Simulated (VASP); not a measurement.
Write the native input for VASP 6.6.1 that does the following.

```
Task                   : single point
Functional             : PBE
Potentials or basis    : VASP PAW PBE potentials, release 64 (Sm_3, Se, Au), 4f in core
Cutoff                 : 500 eV
k mesh                 : 8 × 8 × 8
Occupations            : gaussian, width 0.1 eV
Spin                   : no spin polarisation
Dipole correction      : no
Mended                 : yes
Further INCAR settings : ALGO = Normal; EDIFF = 1e-06; NBANDS = 28
```

The structure of SmAuSe3 lies in POSCAR:

```
SmAuSe3
1.0
    5.0532696769      0.0000000000      0.0000000000
    0.0000000000      5.0532696769      0.0000000000
    0.0000000000      0.0000000000      5.0532696769
Sm Se Au
1 3 1
Direct
    0.0000000000      0.0000000000      0.0000000000
    0.0000000000      0.5000000000      0.5000000000
    0.5000000000      0.0000000000      0.5000000000
    0.5000000000      0.5000000000      0.0000000000
    0.5000000000      0.5000000000      0.5000000000
```

The cell was built from a structure type or drawn by symmetry, and may not be a known phase.

These files were run (other wordings do the same):

INCAR

```
  PREC = Accurate
  ENCUT = 500
  EDIFF = 1E-6
  ISMEAR = 0
  SIGMA = 0.1
  LREAL = False
  LASPH = True
  NELM = 200
  ALGO = Normal
  ISIF = 2
  LWAVE = False
  LCHARG = False
  GGA = PE
  NBANDS = 28
  GGA_COMPAT = False
  LMAXMIX = 6
```

KPOINTS

```
Automatic mesh
0
Gamma
  8 8 8
```

Potentials or basis: VASP PAW PBE potentials, release 64 (Sm_3, Se, Au), 4f in core.

Run with:

```sh
$ cat potpaw_PBE.64/Sm_3/POTCAR potpaw_PBE.64/Se/POTCAR potpaw_PBE.64/Au/POTCAR > POTCAR
$ mpirun -np 1 vasp_std > vasp.out
```

It gave:

```json
{
  "Pressure": "0.0 GPa",
  "Band gap on the k mesh": "zero (bands 20 and 21 overlap by 2.73 eV)"
}
```

Caveat: spin-orbit coupling is left out, which moves the levels of the heavy elements; the 4f electrons are frozen in the core, so they carry no moment and show no levels; the run has no spin polarisation.

Run time: 110 s on 1 thread of Intel(R) Xeon(R) Platinum 8259CL CPU @ 2.50GHz (Skylake/Cascade Lake), with other jobs on the host, peak memory 0.32 GiB.
